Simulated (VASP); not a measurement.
A run of VASP 6.6.1:

Contents of INCAR:

```
PREC = Accurate ; ENCUT = 520
EDIFF = 1E-8 ; ISMEAR = -1
SIGMA = 0.05 ; LREAL = False
LASPH = True ; NELM = 80
ALGO = Normal ; ISIF = 2
LWAVE = False ; LCHARG = False
GGA = PS ; LEFG = True
NBANDS = 12
```

File KPOINTS:

```
Automatic mesh
0
Gamma
  10 10 10
```

Contents of POSCAR:

```
Sb
1.0
    0.0000000000      3.4945307669      3.4945307669
    3.4945307669      0.0000000000      3.4945307669
    3.4945307669      3.4945307669      0.0000000000
Sb
2
Direct
    0.0000000000      0.0000000000      0.0000000000
    0.2500000000      0.2500000000      0.2500000000
```

Potentials or basis: VASP PAW PBE potentials, release 64 (Sb).

Launch:

```console
$ cat potpaw_PBE.64/Sb/POTCAR > POTCAR
$ mpirun -np 1 vasp_std > vasp.out
```

Hardware: 1 thread of Intel Xeon 8259CL (shared host).

Question: How long does it take, and how much memory?

Answer: Run time: 81 s on 1 thread of Intel Xeon 8259CL (shared host), peak memory 0.25 GiB. Counts: scf iterations 13, k points 47.
